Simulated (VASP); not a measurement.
# Al2Ru3 (P-3m1) in VASP: a series of runs

The runs below take Al2Ru3 through single point, relaxation of cell and atoms, with PBE.

All numbers are computed with VASP 6.6.1; they aren't measurements. Logs are shortened: lines on timing, memory, paths and dates and some standing lists are left out, and cuts for length are marked.

### 1 The cell of the first run

It takes space group P-3m1 (No. 164, trigonal). Conventional cell: a = 4.103 Å, b = 4.103 Å, c = 5.140 Å, α = 90.00°, β = 90.00°, γ = 120.00°. Al (site symmetry 3m) has 8 Ru at 2.49 to 2.65 Å and 3 Al at 2.84 Å within 3.3 Å. Ru (site symmetry 3m) has 5 Al at 2.49 to 2.65 Å and 6 Ru at 2.75 to 3.02 Å within 3.3 Å. Within 3.3 Å of Ru (site symmetry -3m) lie 6 Al at 2.49 Å and 6 Ru at 3.02 Å.

The cell was built from a structure type or drawn by symmetry, and may not be a known phase.

### 2 Single point, PBE

Contents of INCAR:

```
SYSTEM = Al2Ru3
ALGO = Normal
EDIFF = 1E-6
ENCUT = 500
GGA = PE
GGA_COMPAT = .False.
ISIF = 2
ISMEAR = 0
LASPH = .True.
LCHARG = .True.
LELF = .True.
LREAL = .False.
LVHAR = .True.
LWAVE = .False.
NBANDS = 32
NELM = 120
PREC = Accurate
SIGMA = 0.1
```

Contents of KPOINTS:

```
k-points
0
Gamma
  6 6 4
  0 0 0
```

Contents of POSCAR:

```
Al2Ru3
1.0
    4.1032271233      0.0000000000      0.0000000000
   -2.0516135617      3.5534989263      0.0000000000
    0.0000000000      0.0000000000      5.1398617892
Al Ru
2 3
Direct
    0.3333333333      0.6666666667      0.1522722283
    0.6666666667      0.3333333333      0.8477277717
    0.3333333333      0.6666666667      0.6359591638
    0.0000000000      0.0000000000      0.0000000000
    0.6666666667      0.3333333333      0.3640408362
```

Potentials or basis: VASP PAW PBE potentials, release 64 (Al, Ru_pv).

Run with:

```
$ cat potpaw_PBE.64/Al/POTCAR potpaw_PBE.64/Ru_pv/POTCAR > POTCAR
$ mpirun -np 1 vasp_std > vasp.out
```

OUTCAR:

```text
SYSTEM = Al2Ru3
   EDIFF = 1E-6
   ENCUT = 500
   GGA = PE
   ISIF = 2
   ISMEAR = 0
   LASPH = .True.
   LREAL = .False.
   NELM = 120
   PREC = Accurate

 ion  position               nearest neighbor table
   1  0.333  0.667  0.152-   3 2.49   4 2.49   4 2.49   4 2.49   5 2.61   5 2.61   5 2.61   3 2.65
                             2 2.84   2 2.84   2 2.84
   2  0.667  0.333  0.848-   5 2.49   4 2.49   4 2.49   4 2.49   3 2.61   3 2.61   3 2.61   5 2.65
                             1 2.84   1 2.84   1 2.84
   3  0.333  0.667  0.636-   1 2.49   2 2.61   2 2.61   2 2.61   1 2.65   5 2.75   5 2.75   5 2.75
                             4 3.02   4 3.02   4 3.02
   4  0.000  0.000  0.000-   1 2.49   2 2.49   2 2.49   1 2.49   2 2.49   1 2.49   3 3.02   5 3.02
                             5 3.02   3 3.02   3 3.02   5 3.02
   5  0.667  0.333  0.364-   2 2.49   1 2.61   1 2.61   1 2.61   2 2.65   3 2.75   3 2.75   3 2.75
                             4 3.02   4 3.02   4 3.02

  LATTYP: Found a hexagonal cell.
 ALAT       =     4.1032271233
 C/A-ratio  =     1.2526388705

  Lattice vectors:

 A1 = (   4.1032271233,   0.0000000000,   0.0000000000)
 A2 = (  -2.0516135617,   3.5534989263,   0.0000000000)
 A3 = (   0.0000000000,   0.0000000000,   5.1398617892)

Analysis of symmetry for initial positions (statically):
=====================================================================
 Subroutine PRICEL returns:
 Original cell was already a primitive cell.

 Routine SETGRP: Setting up the symmetry group for a
 hexagonal supercell.

 Subroutine GETGRP returns: Found 12 space group operations
 (whereof 12 operations were pure point group operations)
 out of a pool of 24 trial point group operations.

The static configuration has the point symmetry D_3d.

Analysis of symmetry for dynamics (positions and initial velocities):
=====================================================================
 Subroutine PRICEL returns:
 Original cell was already a primitive cell.

 Routine SETGRP: Setting up the symmetry group for a
 hexagonal supercell.

 Subroutine GETGRP returns: Found 12 space group operations
 (whereof 12 operations were pure point group operations)
 out of a pool of 24 trial point group operations.

The dynamic configuration has the point symmetry D_3d.

 Subroutine INISYM returns: Found 12 space group operations
 (whereof 12 operations are pure point group operations),
 and found     1 'primitive' translations

----------------------------------------------------------------------------------------

                                     Primitive cell

  volume of cell :      74.9434

  direct lattice vectors                    reciprocal lattice vectors
     4.103227123  0.000000000  0.000000000     0.243710614  0.140706388  0.000000000
    -2.051613562  3.553498926  0.000000000     0.000000000  0.281412777  0.000000000
     0.000000000  0.000000000  5.139861789     0.000000000  0.000000000  0.194557761

  length of vectors
     4.103227123  4.103227123  5.139861789     0.281412777  0.281412777  0.194557761

  position of ions in fractional coordinates (direct lattice)
     0.333333333  0.666666667  0.152272228
     0.666666667  0.333333333  0.847727772
     0.333333333  0.666666667  0.635959164
     0.000000000  0.000000000  0.000000000
     0.666666667  0.333333333  0.364040836

  ion indices of the primitive-cell ions
   primitive index   ion index
                 1           1
                 2           2
                 3           3
                 4           4
                 5           5

----------------------------------------------------------------------------------------

 KPOINTS: k-points

Automatic generation of k-mesh.
 Grid dimensions read from file:
 generate k-points for:    6    6    4

 Generating k-lattice:

  Cartesian coordinates                     Fractional coordinates (reciprocal lattice)
     0.040618436  0.023451065  0.000000000     0.166666667  0.000000000  0.000000000
     0.000000000  0.046902129  0.000000000     0.000000000  0.166666667  0.000000000
     0.000000000  0.000000000  0.048639440     0.000000000  0.000000000  0.250000000

  Length of vectors
     0.046902129  0.046902129  0.048639440

  Shift w.r.t. Gamma in fractional coordinates (k-lattice)
     0.000000000  0.000000000  0.000000000

 Subroutine IBZKPT returns following result:
 ===========================================

 Found     24 irreducible k-points:

 Following reciprocal coordinates:
            Coordinates               Weight
  0.000000  0.000000  0.000000      1.000000
  0.166667  0.000000  0.000000      6.000000
  0.333333  0.000000  0.000000      6.000000
  0.500000  0.000000  0.000000      3.000000
  0.166667  0.166667  0.000000      6.000000
  0.333333  0.166667  0.000000     12.000000
[... 16 lines left out ...]
  0.333333  0.166667  0.500000     12.000000
  0.333333  0.333333  0.500000      2.000000
   k-points           NKPTS =     24   k-points in BZ     NKDIM =     24   number of bands    NBANDS=     32
   number of dos      NEDOS =    301   number of ions     NIONS =      5
   total plane-waves  NPLWV =  36000
   dimension x,y,z NGX =    30 NGY =   30 NGZ =   40
   dimension x,y,z NGXF=    60 NGYF=   60 NGZF=   80
   ions per type =               2   3
   NGX,Y,Z   is equivalent  to a cutoff of  12.15, 12.15, 12.94 a.u.
   NGXF,Y,Z  is equivalent  to a cutoff of  24.31, 24.31, 25.88 a.u.
 SYSTEM =  Al2Ru3
   PREC   = accura    normal or accurate (medium, high low for compatibility)
   ISTART =      0    job   : 0-new  1-cont  2-samecut
   ICHARG =      2    charge: 1-file 2-atom 10-const
   ISPIN  =      1    spin polarized calculation?
   LNONCOLLINEAR =      F non collinear calculations
   LSORBIT =      F    spin-orbit coupling
   LASPH  =      T    aspherical Exc in radial PAW
   ENCUT  =  500.0 eV  36.75 Ry    6.06 a.u.   7.48  7.48  9.37*2*pi/ulx,y,z
   NELM   =    120;   NELMIN=  2; NELMDL= -5     # of ELM steps
   EDIFF  = 0.1E-05   stopping-criterion for ELM
   LREAL  =      F    real-space projection
   EDIFFG = 0.1E-04   stopping-criterion for IOM
   NSW    =      0    number of steps for IOM
   IBRION =     -1    ionic relax: 0-MD 1-quasi-New 2-CG
   NFREE  =      0    steps in history (QN), initial steepest desc. (CG)
   ISIF   =      2    stress and relaxation
   ISYM   =      2    0-nonsym 1-usesym 2-fastsym
   POTIM  = 0.5000    time-step for ionic-motion
   TEBEG  =    0.0;   TEEND  =   0.0 temperature during run
   PSTRESS=    0.0 pullay stress
   NELECT =      48.0000    total number of electrons
   NUPDOWN=      -1.0000    fix difference up-down
   EMIN   =  10.00;   EMAX   =-10.00  energy-range for DOS
   EFERMI =   0.00;   METHOD = LEGACY
   ISMEAR =     0;   SIGMA  =   0.10  broadening in eV -4-tet -1-fermi 0-gaus
   EFERMI_NEDOS =   21; number of points for ismear=-14 and -15
   IALGO  =     38    algorithm
   IMIX   =      4    mixing-type and parameters
     AMIX     =   0.40;   BMIX     =  1.00
     AMIX_MAG =   1.60;   BMIX_MAG =  1.00
  volume/ion in A,a.u.               =      14.99       101.15
  Fermi-wavevector in a.u.,A,eV,Ry     =   1.411164  2.666713 27.094425  1.991384
  Thomas-Fermi vector in A             =   2.533044
   LORBIT       =      0    0 simple, 1 ext, 2 COOP (PROOUT), +10 PAW based schemes
   GGA     = PE    functional components
   LHFCALC =     F    Hartree Fock is set to
   AEXX    =    0.0000 exact exchange contribution
   IVDW    =     0    specifies the selected vdW correction
   LEPSILON=     F    determine dielectric tensor
   LRPA    =     F    only Hartree local field effects (RPA)
 non-spin polarized calculation
 Gauss-broadening in eV      SIGMA  =   0.10
  energy-cutoff  :      500.00
  volume of cell :       74.94
 maximum number of plane-waves:      1922
 NGX is ok and might be reduce to    30
   NGX = 15   NGY = 15   NGZ = 19

 number of electron      48.0000005 magnetization

 Free energy of the ion-electron system (eV)
  ---------------------------------------------------
  ext. energy  EPLUGINS =         0.00000000
  ---------------------------------------------------
  free energy    TOTEN  =       -35.07981990 eV

  energy without entropy =      -35.04352146  energy(sigma->0) =      -35.06167068

 E-fermi :   9.3456     XC(G=0): -12.1754

 val. band max:        9.3186053418   @ k =   0.1667   0.0000   0.0000
 cond. band min:       9.3505954704   @ k =   0.1667   0.1667   0.5000
 fundamental gap:      0.0319901286
 Fermi energy:         9.3456150339

 k-point     1 :       0.0000    0.0000    0.0000
  band No.  band energies     occupation
      1     -32.8503      2.00000
      2     -32.8503      2.00000
      3     -32.8469      2.00000
      4     -32.7459      2.00000
      5     -32.6725      2.00000
      6     -32.6725      2.00000
[... 24 lines left out ...]
     31      15.9234      0.00000
     32      15.9234      0.00000

 k-point     2 :       0.1667    0.0000    0.0000
  band No.  band energies     occupation
      1     -32.8743      2.00000
      2     -32.8599      2.00000
      3     -32.8584      2.00000
      4     -32.7236      2.00000
      5     -32.6613      2.00000
      6     -32.6504      2.00000
[... 24 lines left out ...]
     31      16.4700      0.00000
     32      17.2286      0.00000

 k-point     3 :       0.3333    0.0000    0.0000
  band No.  band energies     occupation
      1     -32.8955      2.00000
      2     -32.8768      2.00000
      3     -32.8767      2.00000
      4     -32.6974      2.00000
      5     -32.6553      2.00000
      6     -32.6398      2.00000
[... 24 lines left out ...]
     31      15.9572      0.00000
     32      16.8038      0.00000

 k-point     4 :       0.5000    0.0000    0.0000
  band No.  band energies     occupation
      1     -32.8978      2.00000
      2     -32.8848      2.00000
      3     -32.8844      2.00000
      4     -32.6826      2.00000
      5     -32.6811      2.00000
      6     -32.6285      2.00000
[... 654 lines left out ...]
     31      15.9012      0.00000
     32      16.9580      0.00000

 k-point    23 :       0.3333    0.1667    0.5000
  band No.  band energies     occupation
      1     -32.9077      2.00000
      2     -32.8851      2.00000
      3     -32.8824      2.00000
      4     -32.6891      2.00000
      5     -32.6561      2.00000
      6     -32.6390      2.00000
[... 24 lines left out ...]
     31      16.7006      0.00000
     32      18.1167      0.00000

 k-point    24 :       0.3333    0.3333    0.5000
  band No.  band energies     occupation
      1     -32.9017      2.00000
      2     -32.9017      2.00000
      3     -32.8977      2.00000
      4     -32.6560      2.00000
      5     -32.6560      2.00000
      6     -32.6203      2.00000
[... 24 lines left out ...]
     31      17.8450      0.00000
     32      18.6142      0.00000

------------------------ aborting loop because EDIFF is reached ----------------------------------------

  FORCE on cell =-STRESS in cart. coord.  units (eV):
  Direction    XX          YY          ZZ          XY          YZ          ZX
  --------------------------------------------------------------------------------------
  -------------------------------------------------------------------------------------
  Total       -0.0162808     -0.0162808      0.0059552      0.0000000      0.0000000     -0.0000000
  in kB       -0.3480589     -0.3480589      0.1273141      0.0000000      0.0000000     -0.0000000
  external PRESSURE =      -0.1896013 kB  Pullay stress =       0.0000000 kB

 VOLUME and BASIS-vectors are now :
 -----------------------------------------------------------------------------
  energy-cutoff  :      500.00
  volume of cell :       74.94
      direct lattice vectors                 reciprocal lattice vectors
     4.103227123  0.000000000  0.000000000     0.243710614  0.140706388  0.000000000
    -2.051613562  3.553498926  0.000000000     0.000000000  0.281412777  0.000000000
     0.000000000  0.000000000  5.139861789     0.000000000  0.000000000  0.194557761

 POSITION                                       TOTAL-FORCE (eV/Angst)
 -----------------------------------------------------------------------------------
     -0.00000      2.36900      0.78266         0.000000     -0.000000     -0.031231
      2.05161      1.18450      4.35720        -0.000000      0.000000      0.031231
     -0.00000      2.36900      3.26874         0.000000     -0.000000     -0.018551
      0.00000      0.00000      0.00000         0.000000     -0.000000     -0.000000
      2.05161      1.18450      1.87112        -0.000000      0.000000      0.018551
 -----------------------------------------------------------------------------------
    total drift:                               -0.000000      0.000000      0.000000

  FREE ENERGIE OF THE ION-ELECTRON SYSTEM (eV)
  ---------------------------------------------------
  free  energy   TOTEN  =       -35.0798199035 eV

  energy  without entropy=      -35.0435214629  energy(sigma->0) =      -35.06167068
```

It took 79 s on 1 thread of Intel Xeon 8259CL, shared host; peak memory 0.2 GiB.

What came out:

| Quantity | Value |
| --- | --- |
| Free energy | -35.0798 eV |
| Pressure | 0.0 GPa |
| Largest force | 0.031 eV/Å |
| Band gap on the k mesh | zero (bands 24 and 25 overlap by 0.60 eV) |

Forces in eV/Å, atoms in the order of the input:
```
Al   0.000  0.000 -0.031
Al   0.000  0.000  0.031
Ru   0.000  0.000 -0.019
Ru   0.000  0.000  0.000
Ru   0.000  0.000  0.019
```

Levels at points of the mesh, in eV from the Fermi level:
```csv
k point,band 22,band 23,band 24,band 25,band 26,band 27
"(0.00, 0.00, 0.00)",-0.20,-0.20,0.31,0.49,0.49,1.28
"(0.50, 0.00, 0.00)",-1.04,-0.77,-0.40,-0.25,0.60,1.32
"(0.00, 0.00, 0.50)",-0.34,-0.34,-0.27,1.71,1.71,4.49
"(0.50, 0.00, 0.50)",-1.03,-0.66,-0.15,0.05,0.08,0.77
```

(Continued in part 2 of 3.)
